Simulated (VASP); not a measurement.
# LiGeN (P6_3mc) in VASP: elastic constants with PBE

Aim: the elastic constants of LiGeN with PBE.

Program: VASP 6.6.1. These are calculated values, not measurements. Logs are shortened: lines on timing, memory, paths and dates and some standing lists are left out, and cuts for length are marked.

## Step 1: The cell of the first run

The structure is hexagonal, space group P6_3mc (No. 186). The conventional cell has a = 3.016 Å, b = 3.016 Å, c = 9.431 Å, α = 90.00°, β = 90.00°, γ = 120.00°. Li (site symmetry 3m) has 3 N at 2.17 Å and 6 Ge at 2.88 to 2.98 Å and 6 Li at 3.02 Å within 3.1 Å. Within 2.7 Å of Ge (site symmetry 3m) lie 3 N at 2.01 Å. Within 2.7 Å of N (site symmetry 3m) lie 3 Ge at 2.01 Å and 3 Li at 2.17 Å.

## Step 2: Elastic constants, PBE

INCAR reads:

```
SYSTEM = LiGeN
PREC = Accurate ; ENCUT = 750
EDIFF = 1E-8 ; ISMEAR = 0
SIGMA = 0.01 ; LREAL = .False.
LASPH = .True. ; NELM = 120
ALGO = Normal ; ISIF = 3
LWAVE = .False. ; LCHARG = .False.
GGA = PE ; NBANDS = 31
IBRION = 6 ; NFREE = 2
POTIM = 0.015 ; NSW = 1
GGA_COMPAT = .False. ; KPAR = 4
```

KPOINTS reads:

```
Automatic mesh
0
Gamma
  12 12 4
  0 0 0
```

POSCAR reads:

```
LiGeN
1.0
    3.0157573124      0.0000000000      0.0000000000
   -1.5078786562      2.6117224442      0.0000000000
    0.0000000000      0.0000000000      9.4305023262
Li Ge N
2 2 2
Direct
    0.6666666667      0.3333333333      0.7416381427
    0.3333333333      0.6666666667      0.2416381427
    0.0000000000      0.0000000000      0.4986003310
    0.0000000000      0.0000000000      0.9986003310
    0.3333333333      0.6666666667      0.6043995464
    0.6666666667      0.3333333333      0.1043995464
```

Potentials or basis: VASP PAW PBE potentials, release 64 (Li_sv, Ge_d, N).

Started as:

```bash
cat potpaw_PBE.64/Li_sv/POTCAR potpaw_PBE.64/Ge_d/POTCAR potpaw_PBE.64/N/POTCAR > POTCAR
mpirun -np 4 vasp_std > vasp.out
```

OUTCAR:

```text
SYSTEM = LiGeN
   PREC = Accurate
   ENCUT = 750
   EDIFF = 1E-8
   ISMEAR = 0
   LREAL = .False.
   LASPH = .True.
   NELM = 120
   ISIF = 3
   GGA = PE
   IBRION = 6
   NFREE = 2
   POTIM = 0.015
   NSW = 1

 ion  position               nearest neighbor table
   1  0.667  0.333  0.742-   5 2.17   5 2.17   5 2.17
   2  0.333  0.667  0.242-   6 2.17   6 2.17   6 2.17
   3  0.000  0.000  0.499-   5 2.01   5 2.01   5 2.01
   4  0.000  0.000  0.999-   6 2.01   6 2.01   6 2.01
   5  0.333  0.667  0.604-   3 2.01   3 2.01   3 2.01   1 2.17   1 2.17   1 2.17
   6  0.667  0.333  0.104-   4 2.01   4 2.01   4 2.01   2 2.17   2 2.17   2 2.17

  LATTYP: Found a hexagonal cell.
 ALAT       =     3.0157573124
 C/A-ratio  =     3.1270760042

  Lattice vectors:

 A1 = (   3.0157573124,   0.0000000000,   0.0000000000)
 A2 = (  -1.5078786562,   2.6117224442,   0.0000000000)
 A3 = (   0.0000000000,   0.0000000000,   9.4305023262)

Analysis of symmetry for initial positions (statically):
=====================================================================
 Subroutine PRICEL returns:
 Original cell was already a primitive cell.

 Routine SETGRP: Setting up the symmetry group for a
 hexagonal supercell.

 Subroutine GETGRP returns: Found 12 space group operations
 (whereof  6 operations were pure point group operations)
 out of a pool of 24 trial point group operations.

The static configuration has the point symmetry C_3v.
 The point group associated with its full space group is C_6v.

Analysis of symmetry for dynamics (positions and initial velocities):
=====================================================================
 Subroutine PRICEL returns:
 Original cell was already a primitive cell.

 Routine SETGRP: Setting up the symmetry group for a
 hexagonal supercell.

 Subroutine GETGRP returns: Found 12 space group operations
 (whereof  6 operations were pure point group operations)
 out of a pool of 24 trial point group operations.

The dynamic configuration has the point symmetry C_3v.
 The point group associated with its full space group is C_6v.

 Subroutine INISYM returns: Found 12 space group operations
 (whereof  6 operations are pure point group operations),
 and found     1 'primitive' translations

----------------------------------------------------------------------------------------

                                     Primitive cell

  volume of cell :      74.2777

  direct lattice vectors                    reciprocal lattice vectors
     3.015757312  0.000000000  0.000000000     0.331591669  0.191444539  0.000000000
    -1.507878656  2.611722444  0.000000000     0.000000000  0.382889079  0.000000000
     0.000000000  0.000000000  9.430502326     0.000000000  0.000000000  0.106038890

  length of vectors
     3.015757312  3.015757312  9.430502326     0.382889079  0.382889079  0.106038890

  position of ions in fractional coordinates (direct lattice)
     0.666666667  0.333333333  0.741638143
     0.333333333  0.666666667  0.241638143
     0.000000000  0.000000000  0.498600331
     0.000000000  0.000000000  0.998600331
     0.333333333  0.666666667  0.604399546
     0.666666667  0.333333333  0.104399546

  ion indices of the primitive-cell ions
   primitive index   ion index
                 1           1
[... 130 lines left out ...]

  FORCE on cell =-STRESS in cart. coord.  units (eV):
  Direction    XX          YY          ZZ          XY          YZ          ZX
  --------------------------------------------------------------------------------------
  -------------------------------------------------------------------------------------
  Total       -0.0724979     -0.0724979     -0.0429349     -0.0000000     -0.0000000      0.0000000
  in kB       -1.5637877     -1.5637877     -0.9261109     -0.0000000     -0.0000000      0.0000000
  external PRESSURE =      -1.3512288 kB  Pullay stress =       0.0000000 kB
[... 101 lines left out ...]
  FREE ENERGIE OF THE ION-ELECTRON SYSTEM (eV)
  ---------------------------------------------------
  free  energy   TOTEN  =       -31.3660158221 eV

  energy  without entropy=      -31.3660158221  energy(sigma->0) =      -31.36601582

[... ionic steps 4 to 22 ...]

--------------------------------------- Ionic step       23  -------------------------------------------

 number of electron      44.0000007 magnetization

------------------------ aborting loop because EDIFF is reached ----------------------------------------
[... 75 lines left out ...]
--------------------------------------- Ionic step       25  -------------------------------------------

 number of electron      44.0000006 magnetization

 Free energy of the ion-electron system (eV)
  ---------------------------------------------------
  ext. energy  EPLUGINS =         0.00000000
  ---------------------------------------------------
  free energy    TOTEN  =       -31.37622504 eV

  energy without entropy =      -31.37622504  energy(sigma->0) =      -31.37622504

 E-fermi :   4.6728     XC(G=0): -10.3856

 val. band max:        4.6019425036   @ k =   0.2500   0.0000   0.0000
 cond. band min:       6.0652643136   @ k =   0.5000   0.0000   0.0000
 fundamental gap:      1.4633218100
 Fermi energy:         4.6727722110

 k-point     1 :       0.0000    0.0000    0.0000
  band No.  band energies     occupation
      1     -40.6498      2.00000
      2     -40.5874      2.00000
      3     -19.4256      2.00000
      4     -19.4256      2.00000
      5     -19.4090      2.00000
      6     -19.4090      2.00000
[... 805 lines left out ...]
     30      12.9029      0.00000
     31      14.7206      0.00000

 [... further k-points ...]

------------------------ aborting loop because EDIFF is reached ----------------------------------------

  FORCE on cell =-STRESS in cart. coord.  units (eV):
  Direction    XX          YY          ZZ          XY          YZ          ZX
  --------------------------------------------------------------------------------------
  -------------------------------------------------------------------------------------
  Total       -0.0208561     -0.0208561      0.1190637      0.0000000      0.0000000      0.0000000
  in kB       -0.4498675     -0.4498675      2.5682164      0.0000000      0.0000000      0.0000000
  external PRESSURE =       0.5561605 kB  Pullay stress =       0.0000000 kB
[... 21 lines left out ...]
  FREE ENERGIE OF THE ION-ELECTRON SYSTEM (eV)
  ---------------------------------------------------
  free  energy   TOTEN  =       -31.3762250402 eV

  energy  without entropy=      -31.3762250402  energy(sigma->0) =      -31.37622504

 INTERNAL STRAIN TENSORS FROM STRAINED CELLS
 ============================================

 INTERNAL STRAIN TENSOR FOR ION    1 for displacements in x,y,z  (eV/Angst):
          X           Y           Z          XY          YZ          ZX
  --------------------------------------------------------------------------------
  x    -0.00000     0.00000     0.00000    -0.55135    -0.00000    -1.46604
  y    -0.55107     0.55065    -0.00000    -0.00006    -1.47114     0.00001
  z    -1.40765    -1.40699    -5.44306    -0.00061     0.00018    -0.00019

 INTERNAL STRAIN TENSORS FROM DISPLACED ATOMS
 ============================================

 INTERNAL STRAIN TENSOR FOR ION    1 for displacements in x,y,z  (eV/Angst):
          X           Y           Z          XY          YZ          ZX
  --------------------------------------------------------------------------------
  x     0.00000     0.00000     0.00000    -0.54902    -0.00000    -1.40014
  y    -0.54902     0.54902     0.00000     0.00000    -1.40014     0.00000
  z    -1.39850    -1.39850    -5.41822     0.00000     0.00000     0.00000

 INTERNAL STRAIN TENSOR FOR ION    6 for displacements in x,y,z  (eV/Angst):
          X           Y           Z          XY          YZ          ZX
  --------------------------------------------------------------------------------
  x     0.00000     0.00000     0.00000    -1.57869    -0.00000    -5.75243
  y    -1.57869     1.57869     0.00000     0.00000    -5.75245    -0.00000
  z    -3.15054    -3.15054   -10.87645     0.00000    -0.00000     0.00000

 Eigenvectors and eigenvalues of the dynamical matrix
 ----------------------------------------------------

   1 f  =   18.556778 THz   116.595673 2PiTHz  618.987477 cm-1    76.744632 meV
             X         Y         Z           dx          dy          dz
      1.507879  0.870574  6.994020     0.000000   -0.000000    0.136005
     -0.000000  1.741148  2.278769    -0.000000   -0.000000   -0.136005
      0.000000  0.000000  4.702052    -0.000000   -0.000000    0.249964
      0.000000  0.000000  9.417303    -0.000000   -0.000000   -0.249964
     -0.000000  1.741148  5.699791     0.000000    0.000000   -0.647318
      1.507879  0.870574  0.984540     0.000000    0.000000    0.647318
[... 145 lines left out ...]
  18 f/i=    0.013623 THz     0.085595 2PiTHz    0.454409 cm-1     0.056340 meV
             X         Y         Z           dx          dy          dz
      1.507879  0.870574  6.994020     0.017939   -0.194128    0.000000
     -0.000000  1.741148  2.278769     0.017939   -0.194128    0.000000
      0.000000  0.000000  4.702052     0.057254   -0.619566    0.000000
      0.000000  0.000000  9.417303     0.057254   -0.619566    0.000000
     -0.000000  1.741148  5.699791     0.025175   -0.272430    0.000000
      1.507879  0.870574  0.984540     0.025175   -0.272430    0.000000

--------------------------------------------------------------------------------------------------------

 ELASTIC MODULI CONTR FROM IONIC RELAXATION (kBar)
 Direction    XX          YY          ZZ          XY          YZ          ZX
 --------------------------------------------------------------------------------
 XX         -91.6882     -8.4472   -183.2175     -0.0000     -0.0000     -0.0000
 YY          -8.4472    -91.6882   -183.2175      0.0000     -0.0000      0.0000
 ZZ        -183.2175   -183.2175   -673.9399     -0.0000     -0.0000     -0.0000
 XY          -0.0000      0.0000     -0.0000    -41.6205     -0.0000     -0.0000
 YZ           0.0000      0.0000     -0.0000     -0.0000   -343.1402     -0.0000
 ZX          -0.0000      0.0000     -0.0000     -0.0000     -0.0000   -343.1394
 --------------------------------------------------------------------------------

 TOTAL ELASTIC MODULI (kBar)
 Direction    XX          YY          ZZ          XY          YZ          ZX
 --------------------------------------------------------------------------------
 XX        2334.7087    460.3588    105.3613     -0.0000     -0.0000     -0.0000
 YY         460.3588   2334.7087    105.3613      0.0000     -0.0000      0.0000
 ZZ         105.3613    105.3613   1083.6828     -0.0000     -0.0000     -0.0000
 XY          -0.0000      0.0000     -0.0000    937.1749     -0.0000     -0.0000
 YZ           0.0000      0.0000     -0.0000     -0.0000    151.3062     -0.0000
 ZX          -0.0000      0.0000     -0.0000     -0.0000     -0.0000    151.3065
 --------------------------------------------------------------------------------
```

It took 21 min on 4 MPI ranks of AMD EPYC 9R45 (Zen 5), shared host; peak memory 1.5 GiB.

Results:

```yaml
Voigt_bulk_modulus: 79 GPa
Highest_phonon_frequency_at_Γ: 619 cm⁻¹
```

Phonon frequencies in cm⁻¹ (negative: imaginary):
```
              q point                                                      frequencies
(0.000, 0.000, 0.000)  0 0 0 43 43 118 195 195 201 201 349 420 420 421 421 458 567 619
```

Elastic tensor in Voigt notation (GPa, in the Cartesian axes of the cell as first typed):
```
233  46  10   0   0   0
 46 233  10   0   0   0
 10  10 108   0   0   0
  0   0   0  15   0   0
  0   0   0   0  15   0
  0   0   0   0   0  94
```

Clamped-ion elastic tensor (GPa):
```
243  47  29   0   0   0
 47 243  29   0   0   0
 29  29 176   0   0   0
  0   0   0  49   0   0
  0   0   0   0  49   0
  0   0   0   0   0  98
```

Note on the elastic constants: the cell is under a tension of 0.14 GPa (a pressure of −0.14 GPa), the mean of the first three numbers on the first "in kB" line of OUTCAR. By convention, VASP's IBRION = 6 tables give the curvature of the energy in logarithmic strain, while the moduli and stability follow from the slopes of stress against strain. In a stressed cell the two differ by the pressure in the nine constants of the upper-left block (C11, C12, …, C33). So 0.14 GPa was taken from those nine, and the others, such as C44, are unchanged. The table in the OUTCAR excerpt is as VASP printed it.
